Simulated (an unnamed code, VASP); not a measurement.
One calculation of Si, two programs

Contents of INCAR:

```
SYSTEM = Si
PREC = Accurate
ENCUT = 500
EDIFF = 1E-6
ISMEAR = -1
SIGMA = 0.03
LREAL = .FALSE.
LASPH = .TRUE.
NELM = 120
ALGO = Normal
ISIF = 2
LWAVE = .FALSE.
LCHARG = .TRUE.
GGA = PE
LELF = .TRUE.
LVHAR = .TRUE.
NBANDS = 8
GGA_COMPAT = .FALSE.
```

KPOINTS

```
regular mesh
0
G
  14 14 14
  0 0 0
```

File POSCAR:

```
Si
1.0
    2.5323493578      0.0000000000      0.0000000000
    0.0000000000      2.5323493578      0.0000000000
    0.0000000000      0.0000000000      2.5323493578
Si
1
Direct
    0.0000000000      0.0000000000      0.0000000000
```

Input for the unnamed code:

```yaml
crystal:
  lattice:
    - [2.5323493578, 0.0, 0.0]
    - [0.0, 2.5323493578, 0.0]
    - [0.0, 0.0, 2.5323493578]
  atoms:
    - { symbol: Si, position: [0.0, 0.0, 0.0] }
kpoints:
  mp_grid: { grid: [14, 14, 14] }
  band_path:
    path:
      - [0.0, 0.0, 0.0]
      - [0.0, 0.5, 0.0]
      - [0.5, 0.5, 0.0]
      - [0.0, 0.0, 0.0]
      - [0.5, 0.5, 0.5]
      - [0.0, 0.5, 0.0]
      - [0.5, 0.5, 0.5]
      - [0.5, 0.5, 0.0]
    npoints: 5
scf:
  occupations: { method: fermi_dirac, width: 0.03 }
hamiltonian:
  xc: pbe
  pseudopotentials:
    kind: all_electron
    lapw: { basis_error: 0.00025 }
    relativity: none
output:
  forces: true
  stress: true
  eigenvalues: true
```

Alike in both runs: task single point; functional PBE; k mesh 14 × 14 × 14; occupations fermi-dirac, width 0.03 eV; no spin polarisation.

|  | VASP | unnamed code |
| --- | --- | --- |
| version | VASP 6.6.1 | unnamed code |
| potentials or method | VASP PAW PBE potentials, release 64 (Si), cutoff 500 eV | all-electron LAPW, non-relativistic |

|  | VASP | unnamed code | unnamed code less VASP |
| --- | --- | --- | --- |
| pressure (GPa) | 0.0 | 0.0 | +0.02 |

The unnamed code ran all-electron here, and VASP with PAW potentials.

Time and hardware:

|  | unnamed code | VASP |
| --- | --- | --- |
| wall time | 5 s | not given |
| run on | 1 thread | 1 core |
| processor | Arm Neoverse V2 | Intel Xeon 6975P-C (Granite Rapids) |
| launch command | `dft run input.yaml --threads 1 --pin off --max-ram 2048MiB --backend cpu --events-out ev --progress --plain --runs-dir out` | `mpirun -np 1 vasp_std > vasp.out` |

Each run was timed once on a shared host, so it is rough. A time includes anything else that the run computed. The unnamed code was a development build.
